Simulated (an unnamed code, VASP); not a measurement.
## Two plane-wave programs on SiO2

```xyz
3
Lattice="2.6150 0.0000 0.0000 -1.3075 2.2646 0.0000 0.0000 0.0000 32.0000" Properties=species:S:1:pos:R:3 pbc="T T T"
Si    0.0000    0.0000   16.0000
O     0.0000    1.5098   17.0865
O     0.0000    1.5098   14.9135
```

Alike in both runs: functional PBE; dispersion D3(BJ); k mesh 12 × 12 × 1; occupations gaussian, width 0.1 eV; no spin polarisation.

The unnamed code relaxed the structure, and its values are those at the end. VASP's run is a single point on that final structure, the one shown.

|  | VASP | unnamed code |
| --- | --- | --- |
| version | VASP 6.6.1 | unnamed code |
| potentials or method | VASP PAW PBE potentials, release 64 (Si, O), cutoff 520 eV | scalar-relativistic, plane waves, PAW |
| valence electrons in the cell | 16 | 16 |

|  | VASP | unnamed code | unnamed code less VASP |
| --- | --- | --- | --- |
| gap on the k mesh at the Fermi level (eV) | 3.36 | 3.41 | +0.051 |
| least direct gap on the mesh (eV) | 4.00 | 4.04 | +0.032 |
| rms of the force components (eV/Å) | 0.021 | 0.000 | -0.0214 |

How long it took:

|  | unnamed code | VASP |
| --- | --- | --- |
| wall time | 47 s | not given |
| run on | 1 thread | 1 core |
| processor | AMD EPYC 7R43 (Zen 3) | Intel Xeon 8259CL |
| launch command | `dft run input.yaml --threads 1 --pin off --max-ram 2560MiB --backend cpu --events-out ev --progress --plain --runs-dir out` | `mpirun -np 1 vasp_std > vasp.out` |

Each run was timed once on a shared host, so it is rough. The unnamed code's time covers its whole relaxation, of 11 steps. The unnamed code was a development build.
